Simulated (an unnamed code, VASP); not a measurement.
**Hg: VASP beside the unnamed code**

INCAR

```
SYSTEM = Hg
ALGO = Normal ; EDIFF = 1E-7
EDIFFG = -0.01 ; ENCUT = 500
GGA = PE ; GGA_COMPAT = .FALSE.
IBRION = 2 ; ISIF = 3
ISMEAR = 0 ; LASPH = .TRUE.
LCHARG = .FALSE. ; LREAL = .FALSE.
LWAVE = .FALSE. ; NELM = 120
NELMIN = 4 ; NSW = 100
PREC = Accurate ; SIGMA = 0.1
```

KPOINTS

```
k-points
0
G
  20 20 20
  0 0 0
```

POSCAR

```
Hg
1.0
   -1.8501733420      1.9836498946      2.1137934700
    1.8501733420     -1.9836498946      2.1137934700
    1.8501733420      1.9836498946     -2.1137934700
Hg
1
Direct
    0.0000000000      0.0000000000      0.0000000000
```

Input for the unnamed code:

```yaml
crystal:
  lattice:
    - [-1.850173342, 1.9836498946, 2.11379347]
    - [1.850173342, -1.9836498946, 2.11379347]
    - [1.850173342, 1.9836498946, -2.11379347]
  atoms:
    - { symbol: Hg, position: [0.0, 0.0, 0.0] }
basis:
  ecutwfc: 420
kpoints:
  mp_grid: { grid: [20, 20, 20] }
hamiltonian:
  xc: pbe
scf:
  occupations: { method: gaussian, width: 0.1 }
output:
  forces: true
  stress: true
  eigenvalues: true
  write_density: true
  write_potential: true
  elf: true
  volumetric_format: npy
relax:
  adjacent_minimum: "off"
  f_tol: 0.01
  max_steps: 80
  cell: { stress_tol: 0.05 }
```

Alike in both runs: task relaxation of cell and atoms; functional PBE; k mesh 20 × 20 × 20; occupations gaussian, width 0.1 eV; no spin polarisation.

|  | VASP | unnamed code |
| --- | --- | --- |
| version | VASP 6.6.1 | unnamed code |
| potentials or method | VASP PAW PBE potentials, release 64 (Hg) | scalar-relativistic, plane waves, PAW |
| plane-wave cutoff (eV) | 500 | 420 |
| valence electrons in the cell | 12 | 20 |

|  | VASP | unnamed code | unnamed code less VASP |
| --- | --- | --- | --- |
| gap on the k mesh at the Fermi level, each at its own relaxed structure (eV) | none | none | - |
| relaxed volume (Å³/atom) | 29.43 | 29.23 | -0.200 |
| relaxed length of the cell vector where the two differ most in proportion (Å) | 3.369 | 3.361 | -0.0077 |

A gap of «none» marks a metal or a gap that the smearing closes. VASP's potentials hold 12 valence electrons a cell and the unnamed code's 20, so a difference there can come from the potentials and not from the codes.

Spin-orbit coupling is off throughout.

Run times:

|  | VASP | unnamed code |
| --- | --- | --- |
| wall time | not given | 10 min |
| run on | 1 core | 1 thread |
| processor | Intel Xeon Platinum 8488C (Sapphire Rapids) | Intel Xeon at 2.5 GHz (Skylake/Cascade Lake) |
| launch command | `mpirun -np 1 vasp_std > vasp.out` | `dft run input.yaml --threads 1 --pin off --max-ram 2560MiB --backend cpu --events-out ev --progress --plain --runs-dir out` |

Each time is that of a single run on a host shared with other jobs, which can slow it. The unnamed code's time covers its whole relaxation, of 12 steps. The unnamed code was a development build.
